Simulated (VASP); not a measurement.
# Zr3S2 (R3m) in VASP: single point with PBE

Aim: the single point of Zr3S2 with PBE.

Everything below comes from runs of VASP 6.6.1. Logs are shortened: lines on timing, memory, paths and dates and some standing lists are left out, and cuts for length are marked.

**1. The cell of the first run**

The structure is trigonal, space group R3m (No. 160). Conventional cell: a = 6.292 Å, b = 6.292 Å, c = 10.123 Å, α = 90.00°, β = 90.00°, γ = 120.00°. Within 3.5 Å of Zr (site symmetry m) lie 5 S at 2.48 to 3.43 Å and 4 Zr at 3.13 to 3.17 Å. S (site symmetry 3m) has 6 Zr at 2.48 Å within 3.3 Å. S (site symmetry 3m) has 9 Zr at 2.70 to 3.43 Å and 4 S at 3.65 to 3.71 Å within 3.8 Å.

The cell was generated, and may not be a known phase.

**2. Single point, PBE**

INCAR

```
SYSTEM = Zr3S2
PREC = Accurate
ENCUT = 500
EDIFF = 1E-6
ISMEAR = 0
SIGMA = 0.2
LREAL = .FALSE.
LASPH = .TRUE.
NELM = 120
ALGO = Normal
ISIF = 2
LWAVE = .FALSE.
LCHARG = .FALSE.
GGA = PE
NBANDS = 32
GGA_COMPAT = .FALSE.
```

KPOINTS

```
regular mesh
0
G
  4 4 4
  0 0 0
```

POSCAR

```
Zr3S2
1.0
    3.1459474089      1.8163135834      3.3742804398
   -3.1459474089      1.8163135834      3.3742804398
    0.0000000000     -3.6326271668      3.3742804398
Zr S
3 2
Direct
    0.7057106368      0.2090028815      0.7057106368
    0.7057106368      0.7057106368      0.2090028815
    0.2090028815      0.7057106368      0.7057106368
    0.7080948833      0.7080948833      0.7080948833
    0.3417961515      0.3417961515      0.3417961515
```

Potentials or basis: VASP PAW PBE potentials, release 64 (Zr_sv, S).

Command:

```bash
cat potpaw_PBE.64/Zr_sv/POTCAR potpaw_PBE.64/S/POTCAR > POTCAR
mpirun -np 1 vasp_std > vasp.out
```

OUTCAR:

```text
SYSTEM = Zr3S2
   PREC = Accurate
   ENCUT = 500
   EDIFF = 1E-6
   ISMEAR = 0
   LREAL = .FALSE.
   LASPH = .TRUE.
   NELM = 120
   ISIF = 2
   GGA = PE

 ion  position               nearest neighbor table
   1  0.706  0.209  0.706-   4 2.48   4 2.48   5 2.70   3 3.13   2 3.13   3 3.17   2 3.17   2 3.83
                             2 3.83   3 3.83   3 3.83
   2  0.706  0.706  0.209-   4 2.48   4 2.48   5 2.70   3 3.13   1 3.13   1 3.17   3 3.17   3 3.83
                             1 3.83   3 3.83   1 3.83
   3  0.209  0.706  0.706-   4 2.48   4 2.48   5 2.70   1 3.13   2 3.13   1 3.17   2 3.17   2 3.83
                             2 3.83   1 3.83   1 3.83
   4  0.708  0.708  0.708-   3 2.48   1 2.48   2 2.48   1 2.48   3 2.48   2 2.48
   5  0.342  0.342  0.342-   1 2.70   3 2.70   2 2.70

  LATTYP: Found a trigonal (rhomboedric) cell.
 ALAT       =     4.9579984489
 COS(alpha) =     0.1947696437

  Lattice vectors:

 A1 = (   3.1459474089,   1.8163135834,   3.3742804398)
 A2 = (  -3.1459474089,   1.8163135834,   3.3742804398)
 A3 = (   0.0000000000,  -3.6326271668,   3.3742804398)

Analysis of symmetry for initial positions (statically):
=====================================================================
 Subroutine PRICEL returns:
 Original cell was already a primitive cell.

 Routine SETGRP: Setting up the symmetry group for a
 trigonal (rhombohedral) supercell.

 Subroutine GETGRP returns: Found  6 space group operations
 (whereof  6 operations were pure point group operations)
 out of a pool of 12 trial point group operations.

The static configuration has the point symmetry C_3v.

Analysis of symmetry for dynamics (positions and initial velocities):
=====================================================================
 Subroutine PRICEL returns:
 Original cell was already a primitive cell.

 Routine SETGRP: Setting up the symmetry group for a
 trigonal (rhombohedral) supercell.

 Subroutine GETGRP returns: Found  6 space group operations
 (whereof  6 operations were pure point group operations)
 out of a pool of 12 trial point group operations.

The dynamic configuration has the point symmetry C_3v.

 Subroutine INISYM returns: Found  6 space group operations
 (whereof  6 operations are pure point group operations),
 and found     1 'primitive' translations

[... 86 lines left out ...]
   ENCUT  =  500.0 eV  36.75 Ry    6.06 a.u.   9.04  9.04  9.04*2*pi/ulx,y,z
   NELM   =    120;   NELMIN=  2; NELMDL= -5     # of ELM steps
   EDIFF  = 0.1E-05   stopping-criterion for ELM
   LREAL  =      F    real-space projection
   EDIFFG = 0.1E-04   stopping-criterion for IOM
   NSW    =      0    number of steps for IOM
   IBRION =     -1    ionic relax: 0-MD 1-quasi-New 2-CG
   NFREE  =      0    steps in history (QN), initial steepest desc. (CG)
   ISIF   =      2    stress and relaxation
   ISYM   =      2    0-nonsym 1-usesym 2-fastsym
   POTIM  = 0.5000    time-step for ionic-motion
   TEBEG  =    0.0;   TEEND  =   0.0 temperature during run
   PSTRESS=    0.0 pullay stress
   NELECT =      48.0000    total number of electrons
   NUPDOWN=      -1.0000    fix difference up-down
   EMIN   =  10.00;   EMAX   =-10.00  energy-range for DOS
   EFERMI =   0.00;   METHOD = LEGACY
   ISMEAR =     0;   SIGMA  =   0.20  broadening in eV -4-tet -1-fermi 0-gaus
   EFERMI_NEDOS =   21; number of points for ismear=-14 and -15
   IALGO  =     38    algorithm
   IMIX   =      4    mixing-type and parameters
     AMIX     =   0.40;   BMIX     =  1.00
     AMIX_MAG =   1.60;   BMIX_MAG =  1.00
  volume/ion in A,a.u.               =      23.14       156.14
  Fermi-wavevector in a.u.,A,eV,Ry     =   1.221041  2.307433 20.285494  1.490942
  Thomas-Fermi vector in A             =   2.356238
   LORBIT       =      0    0 simple, 1 ext, 2 COOP (PROOUT), +10 PAW based schemes
   GGA     = PE    functional components
   LHFCALC =     F    Hartree Fock is set to
   AEXX    =    0.0000 exact exchange contribution
   IVDW    =     0    specifies the selected vdW correction
   LEPSILON=     F    determine dielectric tensor
   LRPA    =     F    only Hartree local field effects (RPA)
 non-spin polarized calculation
 Gauss-broadening in eV      SIGMA  =   0.20
  energy-cutoff  :      500.00
  volume of cell :      115.68
 maximum number of plane-waves:      2961
   NGX = 19   NGY = 19   NGZ = 19

 number of electron      48.0000000 magnetization

 Free energy of the ion-electron system (eV)
  ---------------------------------------------------
  ext. energy  EPLUGINS =         0.00000000
  ---------------------------------------------------
  free energy    TOTEN  =       -36.24144777 eV

  energy without entropy =      -36.16849964  energy(sigma->0) =      -36.20497370

 E-fermi :   7.6369     XC(G=0): -10.1759

 val. band max:        7.5273042396   @ k =   0.5000  -0.0000   0.0000
 cond. band min:       7.6650002295   @ k =   0.5000   0.5000   0.2500
 fundamental gap:      0.1376959899
 Fermi energy:         7.6369135329

 k-point     1 :       0.0000    0.0000    0.0000
  band No.  band energies     occupation
      1     -41.7611      2.00000
      2     -41.6606      2.00000
      3     -41.6606      2.00000
      4     -20.2592      2.00000
      5     -20.0081      2.00000
      6     -20.0081      2.00000
[... 444 lines left out ...]
     31      10.2359      0.00000
     32      10.2359      0.00000

------------------------ aborting loop because EDIFF is reached ----------------------------------------

  FORCE on cell =-STRESS in cart. coord.  units (eV):
  Direction    XX          YY          ZZ          XY          YZ          ZX
  --------------------------------------------------------------------------------------
  -------------------------------------------------------------------------------------
  Total       -0.4480471     -0.4480471      0.0701661      0.0000000      0.0000000     -0.0000000
  in kB       -6.2052532     -6.2052532      0.9717688      0.0000000      0.0000000     -0.0000000
  external PRESSURE =      -3.8129126 kB  Pullay stress =       0.0000000 kB

 VOLUME and BASIS-vectors are now :
 -----------------------------------------------------------------------------
  energy-cutoff  :      500.00
  volume of cell :      115.68
      direct lattice vectors                 reciprocal lattice vectors
     3.145947409  1.816313583  3.374280440     0.158934634  0.091760954  0.098786494
    -3.145947409  1.816313583  3.374280440    -0.158934634  0.091760954  0.098786494
     0.000000000 -3.632627167  3.374280440     0.000000000 -0.183521907  0.098786494

 POSITION                                       TOTAL-FORCE (eV/Angst)
 -----------------------------------------------------------------------------------
      1.56262     -0.90218      5.46777         0.005512     -0.003182     -0.026911
      0.00000      1.80435      5.46777         0.000000      0.006365     -0.026911
     -1.56262     -0.90218      5.46777        -0.005512     -0.003182     -0.026911
      0.00000      0.00000      7.16793         0.000000      0.000000      0.039962
      0.00000      0.00000      3.45995         0.000000     -0.000000      0.040771
 -----------------------------------------------------------------------------------
    total drift:                                0.000000      0.000000     -0.000484

  FREE ENERGIE OF THE ION-ELECTRON SYSTEM (eV)
  ---------------------------------------------------
  free  energy   TOTEN  =       -36.2414477693 eV

  energy  without entropy=      -36.1684996384  energy(sigma->0) =      -36.20497370
```

OSZICAR:

```text
N       E                     dE             d eps       ncg     rms          rms(c)
DAV:   1     0.431573429206E+03    0.43157E+03   -0.23872E+04   832   0.139E+03
DAV:   2    -0.385261498019E+01   -0.43543E+03   -0.42183E+03  1016   0.393E+02
DAV:   3    -0.356783029864E+02   -0.31826E+02   -0.31069E+02  1320   0.851E+01
DAV:   4    -0.385109925977E+02   -0.28327E+01   -0.28110E+01  1280   0.224E+01
DAV:   5    -0.386045704795E+02   -0.93578E-01   -0.93541E-01  1184   0.380E+00    0.235E+01
DAV:   6    -0.363492372454E+02    0.22553E+01   -0.66122E+00   984   0.118E+01    0.109E+01
DAV:   7    -0.362461642259E+02    0.10307E+00   -0.14290E+00  1336   0.513E+00    0.380E+00
DAV:   8    -0.362410881214E+02    0.50761E-02   -0.19123E-01  1008   0.188E+00    0.861E-01
DAV:   9    -0.362408899746E+02    0.19815E-03   -0.15643E-02  1160   0.615E-01    0.359E-01
DAV:  10    -0.362414108160E+02   -0.52084E-03   -0.26486E-03  1304   0.323E-01    0.741E-02
DAV:  11    -0.362414440785E+02   -0.33262E-04   -0.10948E-04  1200   0.590E-02    0.419E-02
DAV:  12    -0.362414469672E+02   -0.28887E-05   -0.15769E-05  1168   0.214E-02    0.111E-02
DAV:  13    -0.362414477693E+02   -0.80207E-06   -0.20014E-06   864   0.768E-03
   1 F= -.36241448E+02 E0= -.36204974E+02  d E =-.729481E-01
```

stdout:

```text
POSCAR found type information on POSCAR ZrS
 POSCAR found :  2 types and       5 ions
 scaLAPACK will be used
 LDA part: xc-table for (Slater+PW92), standard interpolation
 POSCAR, INCAR and KPOINTS ok, starting setup
 FFT: planning ... GRIDC
 FFT: planning ... GRID_SOFT
 FFT: planning ... GRID
 WAVECAR not read
 entering main loop
```

Run time: 20 s. Hardware: 1 thread of Intel Xeon 8481C, shared host; peak memory 0.21 GiB.

Results:

| Item | Value |
| --- | --- |
| Free energy | -36.2414 eV |
| Pressure | -0.4 GPa |
| Largest force | 0.041 eV/Å |
| Band gap on the k mesh | zero (bands 24 and 25 overlap by 0.19 eV) |

Forces on the atoms (eV/Å):
```
Zr   0.006 -0.003 -0.027
Zr   0.000  0.006 -0.027
Zr  -0.006 -0.003 -0.027
S    0.000  0.000  0.040
S    0.000  0.000  0.041
```

Levels at points of the mesh, in eV from the Fermi level:
| k point | band 22 | band 23 | band 24 | band 25 | band 26 | band 27 |
| --- | --- | --- | --- | --- | --- | --- |
| (0.00, 0.00, 0.00) | -1.96 | -1.96 | -1.77 | 0.35 | 0.35 | 0.95 |
| (0.50, 0.00, 0.00) | -1.19 | -0.61 | -0.11 | 0.14 | 0.71 | 0.84 |
| (0.50, 0.50, 0.00) | -0.78 | -0.41 | -0.29 | 0.76 | 0.84 | 0.90 |
| (0.50, 0.50, 0.50) | -0.85 | -0.85 | 0.23 | 0.93 | 0.93 | 1.48 |

The gap in the log of VASP goes by the Fermi energy; the results here count the filled bands.